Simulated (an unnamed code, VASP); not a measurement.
**One calculation of TePb, two programs**

```
CELL_PARAMETERS angstrom
0.00000 3.26784 3.26784
3.26784 0.00000 3.26784
3.26784 3.26784 0.00000
ATOMIC_POSITIONS crystal
Pb 0.00000 0.00000 0.00000
Te 0.50000 0.50000 0.50000
```

Alike in both runs: task single point; functional PBE; dispersion D3(BJ); k mesh 6 × 6 × 6; no spin polarisation.

```csv
,VASP,unnamed code
version,VASP 6.6.1,unnamed code
potentials or method,"VASP PAW PBE potentials, release 64 (Pb_d, Te)",plane waves
plane-wave cutoff (eV),500,420
occupations,"gaussian, width 0.01 eV",fixed
valence electrons in the cell,20,30
```

```csv
,VASP,unnamed code,unnamed code less VASP
gap on the k mesh at the Fermi level (eV),0.80,0.80,-0.004
pressure (GPa),-1.2,-1.2,+0.06
```

VASP's potentials hold 20 valence electrons a cell and the unnamed code's 30, so a difference there can come from the potentials and not from the codes.

Neither program's run includes spin-orbit coupling.

How long it took:

|  | VASP | unnamed code |
| --- | --- | --- |
| wall time | not given | 0.95 s |
| run on | 1 core | 4 threads |
| processor | Intel Xeon Platinum 8259CL (Skylake/Cascade Lake) | Arm Neoverse N1 |
| launch command | `mpirun -np 1 vasp_std > vasp.out` | `dft run input.yaml --threads 4 --pin off --max-ram 3686MiB --backend cpu --events-out ev --progress --plain --runs-dir out` |

Each run was timed once on a host shared with other jobs, which can slow it. A time includes anything else that the run computed. The unnamed code was a development build.
